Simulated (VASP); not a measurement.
# Cu3N (Pm-3m) in VASP: a series of runs, part 2 of 3

VASP 6.6.1. Earlier steps stand in the parts before.

## Step 3: Single point, RPBE+D3(BJ)

This run uses another cell than the first one, of 12.44 Å³/atom.

Contents of INCAR:

```
PREC = Accurate
ENCUT = 600
EDIFF = 1E-6
ISMEAR = -1
SIGMA = 0.05
LREAL = F
LASPH = T
NELM = 120
ALGO = Normal
ISIF = 2
LWAVE = F
LCHARG = F
GGA = RP
IVDW = 12
NBANDS = 27
GGA_COMPAT = F
```

Contents of KPOINTS:

```
Automatic mesh
0
Gamma
  7 7 7
```

Contents of POSCAR:

```
Cu3N
1.0
    3.6783393671      0.0000000000      0.0000000000
    0.0000000000      3.6783393671      0.0000000000
    0.0000000000      0.0000000000      3.6783393671
Cu N
3 1
Direct
    0.0000000000      0.0000000000      0.5000000000
    0.0000000000      0.5000000000      0.0000000000
    0.5000000000      0.0000000000      0.0000000000
    0.0000000000      0.0000000000      0.0000000000
```

Potentials or basis: VASP PAW PBE potentials, release 64 (Cu, N).

Launch:

```sh
cat potpaw_PBE.64/Cu/POTCAR potpaw_PBE.64/N/POTCAR > POTCAR
mpirun -np 1 vasp_std > vasp.out
```

OUTCAR:

```text
PREC = Accurate
   ENCUT = 600
   EDIFF = 1E-6
   ISMEAR = -1
   LREAL = F
   LASPH = T
   NELM = 120
   ISIF = 2
   GGA = RP
   IVDW = 12
 IVDW          = 12

 ion  position               nearest neighbor table
   1  0.000  0.000  0.500-   4 1.84   4 1.84   2 2.60   2 2.60   3 2.60   3 2.60   2 2.60   2 2.60
                             3 2.60   3 2.60
   2  0.000  0.500  0.000-   4 1.84   4 1.84   1 2.60   1 2.60   1 2.60   3 2.60   3 2.60   1 2.60
                             3 2.60   3 2.60
   3  0.500  0.000  0.000-   4 1.84   4 1.84   1 2.60   1 2.60   2 2.60   1 2.60   2 2.60   2 2.60
                             1 2.60   2 2.60
   4  0.000  0.000  0.000-   1 1.84   2 1.84   3 1.84   1 1.84   2 1.84   3 1.84

  LATTYP: Found a simple cubic cell.
 ALAT       =     3.6783393671

  Lattice vectors:

 A1 = (   3.6783393671,   0.0000000000,   0.0000000000)
 A2 = (   0.0000000000,   3.6783393671,   0.0000000000)
 A3 = (   0.0000000000,   0.0000000000,   3.6783393671)

Analysis of symmetry for initial positions (statically):
=====================================================================
 Subroutine PRICEL returns:
 Original cell was already a primitive cell.

 Routine SETGRP: Setting up the symmetry group for a
 simple cubic supercell.

 Subroutine GETGRP returns: Found 48 space group operations
 (whereof 48 operations were pure point group operations)
 out of a pool of 48 trial point group operations.

The static configuration has the point symmetry O_h .

Analysis of symmetry for dynamics (positions and initial velocities):
=====================================================================
 Subroutine PRICEL returns:
 Original cell was already a primitive cell.

 Routine SETGRP: Setting up the symmetry group for a
 simple cubic supercell.

 Subroutine GETGRP returns: Found 48 space group operations
 (whereof 48 operations were pure point group operations)
 out of a pool of 48 trial point group operations.

The dynamic configuration has the point symmetry O_h .

 Subroutine INISYM returns: Found 48 space group operations
 (whereof 48 operations are pure point group operations),
 and found     1 'primitive' translations

----------------------------------------------------------------------------------------

                                     Primitive cell

  volume of cell :      49.7686

  direct lattice vectors                    reciprocal lattice vectors
     3.678339367  0.000000000  0.000000000     0.271861811  0.000000000  0.000000000
     0.000000000  3.678339367  0.000000000     0.000000000  0.271861811  0.000000000
     0.000000000  0.000000000  3.678339367     0.000000000  0.000000000  0.271861811

  length of vectors
     3.678339367  3.678339367  3.678339367     0.271861811  0.271861811  0.271861811

  position of ions in fractional coordinates (direct lattice)
     0.000000000  0.000000000  0.500000000
     0.000000000  0.500000000  0.000000000
     0.500000000  0.000000000  0.000000000
     0.000000000  0.000000000  0.000000000

  ion indices of the primitive-cell ions
   primitive index   ion index
                 1           1
[... 22 lines left out ...]
  Shift w.r.t. Gamma in fractional coordinates (k-lattice)
     0.000000000  0.000000000  0.000000000

 Subroutine IBZKPT returns following result:
 ===========================================

 Found     20 irreducible k-points:

 Following reciprocal coordinates:
            Coordinates               Weight
  0.000000  0.000000  0.000000      1.000000
  0.142857  0.000000  0.000000      6.000000
  0.285714  0.000000  0.000000      6.000000
  0.428571  0.000000  0.000000      6.000000
  0.142857  0.142857  0.000000     12.000000
  0.285714  0.142857  0.000000     24.000000
[... 12 lines left out ...]
  0.428571  0.428571  0.285714     24.000000
  0.428571  0.428571  0.428571      8.000000
   k-points           NKPTS =     20   k-points in BZ     NKDIM =     20   number of bands    NBANDS=     27
   number of dos      NEDOS =    301   number of ions     NIONS =      4
   total plane-waves  NPLWV =  27000
   dimension x,y,z NGX =    30 NGY =   30 NGZ =   30
   dimension x,y,z NGXF=    60 NGYF=   60 NGZF=   60
   ions per type =               3   1
   NGX,Y,Z   is equivalent  to a cutoff of  13.56, 13.56, 13.56 a.u.
   NGXF,Y,Z  is equivalent  to a cutoff of  27.12, 27.12, 27.12 a.u.
 SYSTEM =  unknown system
   PREC   = accura    normal or accurate (medium, high low for compatibility)
   ISTART =      0    job   : 0-new  1-cont  2-samecut
   ICHARG =      2    charge: 1-file 2-atom 10-const
   ISPIN  =      1    spin polarized calculation?
   LNONCOLLINEAR =      F non collinear calculations
   LSORBIT =      F    spin-orbit coupling
   LASPH  =      T    aspherical Exc in radial PAW
   ENCUT  =  600.0 eV  44.10 Ry    6.64 a.u.   7.35  7.35  7.35*2*pi/ulx,y,z
   NELM   =    120;   NELMIN=  2; NELMDL= -5     # of ELM steps
   EDIFF  = 0.1E-05   stopping-criterion for ELM
   LREAL  =      F    real-space projection
   EDIFFG = 0.1E-04   stopping-criterion for IOM
   NSW    =      0    number of steps for IOM
   IBRION =     -1    ionic relax: 0-MD 1-quasi-New 2-CG
   NFREE  =      0    steps in history (QN), initial steepest desc. (CG)
   ISIF   =      2    stress and relaxation
   ISYM   =      2    0-nonsym 1-usesym 2-fastsym
   POTIM  = 0.5000    time-step for ionic-motion
   TEBEG  =    0.0;   TEEND  =   0.0 temperature during run
   PSTRESS=    0.0 pullay stress
   NELECT =      38.0000    total number of electrons
   NUPDOWN=      -1.0000    fix difference up-down
   EMIN   =  10.00;   EMAX   =-10.00  energy-range for DOS
   EFERMI =   0.00;   METHOD = LEGACY
   ISMEAR =    -1;   SIGMA  =   0.05  broadening in eV -4-tet -1-fermi 0-gaus
   EFERMI_NEDOS =   21; number of points for ismear=-14 and -15
   IALGO  =     38    algorithm
   IMIX   =      4    mixing-type and parameters
     AMIX     =   0.40;   BMIX     =  1.00
     AMIX_MAG =   1.60;   BMIX_MAG =  1.00
  volume/ion in A,a.u.               =      12.44        83.96
  Fermi-wavevector in a.u.,A,eV,Ry     =   1.496296  2.827590 30.462115  2.238902
  Thomas-Fermi vector in A             =   2.608331
   LORBIT       =      0    0 simple, 1 ext, 2 COOP (PROOUT), +10 PAW based schemes
   GGA     = RP    functional components
   LHFCALC =     F    Hartree Fock is set to
   AEXX    =    0.0000 exact exchange contribution
   IVDW    =    12    specifies the selected vdW correction
   LEPSILON=     F    determine dielectric tensor
   LRPA    =     F    only Hartree local field effects (RPA)
 non-spin polarized calculation
  energy-cutoff  :      600.00
  volume of cell :       49.77
 maximum number of plane-waves:      1677
 NGX is ok and might be reduce to    30
   NGX = 15   NGY = 15   NGZ = 15

 number of electron      38.0000012 magnetization

 Free energy of the ion-electron system (eV)
  ---------------------------------------------------
  ext. energy  EPLUGINS =         0.00000000
  ---------------------------------------------------
  free energy    TOTEN  =       -16.08742614 eV

  energy without entropy =      -16.08738905  energy(sigma->0) =      -16.08740759

 E-fermi :   6.4474     XC(G=0): -11.2229

 val. band max:        6.0136337950   @ k =   0.4286   0.4286   0.2857
 cond. band min:       6.8330526629   @ k =   0.4286   0.4286   0.0000
 fundamental gap:      0.8194188679
 Fermi energy:         6.4473623873

 k-point     1 :       0.0000    0.0000    0.0000
  band No.  band energies     occupation
      1     -11.6494      2.00000
      2       0.3299      2.00000
      3       0.8863      2.00000
      4       0.8863      2.00000
      5       0.8863      2.00000
      6       1.7948      2.00000
[... 589 lines left out ...]
     26      14.9428      0.00000
     27      18.7543      0.00000

------------------------ aborting loop because EDIFF is reached ----------------------------------------

 Edisp (eV)   -6.97571

 E8    (eV) :    -4.2865

  FORCE on cell =-STRESS in cart. coord.  units (eV):
  Direction    XX          YY          ZZ          XY          YZ          ZX
  --------------------------------------------------------------------------------------
  -------------------------------------------------------------------------------------
  Total       0.20735     0.20735     0.20735     0.00000    -0.00000     0.00000
  in kB       6.67505     6.67505     6.67505     0.00000    -0.00000     0.00000
  external pressure =        6.68 kB  Pullay stress =        0.00 kB

 VOLUME and BASIS-vectors are now :
 -----------------------------------------------------------------------------
  energy-cutoff  :      600.00
  volume of cell :       49.77
      direct lattice vectors                 reciprocal lattice vectors
     3.678339367  0.000000000  0.000000000     0.271861811  0.000000000  0.000000000
     0.000000000  3.678339367  0.000000000     0.000000000  0.271861811  0.000000000
     0.000000000  0.000000000  3.678339367     0.000000000  0.000000000  0.271861811

 POSITION                                       TOTAL-FORCE (eV/Angst)
 -----------------------------------------------------------------------------------
      0.00000      0.00000      1.83917         0.000000      0.000000      0.000000
      0.00000      1.83917      0.00000         0.000000      0.000000      0.000000
      1.83917      0.00000      0.00000         0.000000      0.000000      0.000000
      0.00000      0.00000      0.00000         0.000000      0.000000      0.000000
 -----------------------------------------------------------------------------------
    total drift:                                0.000000      0.000000      0.000000

  FREE ENERGIE OF THE ION-ELECTRON SYSTEM (eV)
  ---------------------------------------------------
  free  energy   TOTEN  =       -23.0631393347 eV

  energy  without entropy=      -23.0631022394  energy(sigma->0) =      -23.06312079
```

OSZICAR:

```text
N       E                     dE             d eps       ncg     rms          rms(c)
DAV:   1     0.316805895532E+03    0.31681E+03   -0.18867E+04  1096   0.256E+03
DAV:   2     0.183499187963E+02   -0.29846E+03   -0.28390E+03  1083   0.401E+02
DAV:   3    -0.189778092932E+02   -0.37328E+02   -0.35755E+02  1345   0.170E+02
DAV:   4    -0.208296754920E+02   -0.18519E+01   -0.18345E+01  1487   0.405E+01
DAV:   5    -0.208491330252E+02   -0.19458E-01   -0.19454E-01  1437   0.437E+00    0.157E+01
DAV:   6    -0.178395958075E+02    0.30095E+01   -0.31752E+01  1448   0.130E+02    0.873E+00
DAV:   7    -0.161097286666E+02    0.17299E+01   -0.82701E+00  1357   0.698E+01    0.274E+00
DAV:   8    -0.161147250763E+02   -0.49964E-02   -0.43456E-01  1217   0.510E+00    0.169E+00
DAV:   9    -0.160877543656E+02    0.26971E-01   -0.26544E-02  1641   0.283E+00    0.213E-01
DAV:  10    -0.160874172789E+02    0.33709E-03   -0.39712E-03  1516   0.756E-01    0.891E-02
DAV:  11    -0.160874509148E+02   -0.33636E-04   -0.99040E-04  1637   0.386E-01    0.580E-02
DAV:  12    -0.160874258104E+02    0.25104E-04   -0.20245E-04  1613   0.165E-01    0.135E-02
DAV:  13    -0.160874252072E+02    0.60325E-06   -0.34053E-05  1418   0.699E-02    0.539E-03
DAV:  14    -0.160874265499E+02   -0.13428E-05   -0.28121E-06  1001   0.164E-02    0.442E-03
DAV:  15    -0.160874261419E+02    0.40799E-06   -0.90880E-07   767   0.159E-02
   1 F= -.23063139E+02 E0= -.23063121E+02  d E =-.370953E-04
```

Wall time 55 s (1 thread of Intel Xeon 8259CL, shared host); peak memory 0.19 GiB.

Results:

```
Free energy                : -23.0631 eV
Pressure                   : 0.7 GPa
Band gap on the k mesh     : 0.82 eV (least direct gap 1.20 eV)
Dispersion energy per atom : -1.744 eV
```

Levels at points of the mesh, in eV from the valence-band top:
```csv
k point,band 16,band 17,band 18,band 19,band 20,band 21,band 22,band 23
"(0.00, 0.00, 0.00)",-1.80,-1.80,-1.80,-1.75,1.63,6.09,6.09,7.11
```

Caveat: the dispersion term is far too large for a dense solid, which distorts pressure and volume; the PAW data sets were made with another functional, which shifts forces and pressure a little; an odd mesh through Γ misses points on the zone boundary, where band edges can lie.

(Part 2 of 3 ends here.)
